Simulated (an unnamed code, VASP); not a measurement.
# Two plane-wave programs on MgSe

```
Mg Se
1.0
     0.00000    2.72550    2.72550
     2.72550    0.00000    2.72550
     2.72550    2.72550    0.00000
Mg Se
1 1
Direct
  0.00000 0.00000 0.00000
  0.49312 0.49312 0.50688
```

Change from the starting cell: all Se atoms moved +0.037 Å, as atom 2 towards its neighbour atom 1 (Mg) at 2.725 Å.

Alike in both runs: task single point; functional r2SCAN; k mesh 8 × 8 × 8; occupations gaussian, width 0.05 eV; no spin polarisation.

|  | VASP | unnamed code |
| --- | --- | --- |
| version | VASP 6.6.1 | unnamed code |
| potentials or method | VASP PAW PBE potentials, release 64 (Mg, Se), cutoff 660 eV | scalar-relativistic, plane waves, PAW |
| valence electrons in the cell | 8 | 26 |

The unnamed code gave:

```
gap on the k mesh at the Fermi level (eV)                     : 2.50
least direct gap on the mesh (eV)                             : 3.52
pressure (GPa)                                                : 0.8
traceless stress, the component that is largest in VASP (GPa) : 0.10
rms of the force components (eV/Å)                            : 0.053
```

Q: Which values does VASP return?

A: gap on the k mesh at the Fermi level (eV): 2.46; least direct gap on the mesh (eV): 3.50; pressure (GPa): 0.5; traceless stress, the component that is largest in VASP (GPa): 0.10; rms of the force components (eV/Å): 0.052.

VASP's potentials were made for PBE, not for r2SCAN. Atom by atom the forces differ by 0.001 eV/Å (rms over components). VASP's potentials hold 8 valence electrons a cell and the unnamed code's 26, so a difference there can come from the potentials and not from the codes.

How long it took:

- unnamed code: 9.1 s of wall time on 1 thread of an Arm Neoverse V2, started by `dft run input.yaml --threads 1 --pin off --max-ram 2560MiB --backend cpu --events-out ev --progress --plain --runs-dir out`.

Each run was timed once on a host shared with other jobs, which can slow it. A time includes anything else that the run computed. The unnamed code was a development build.
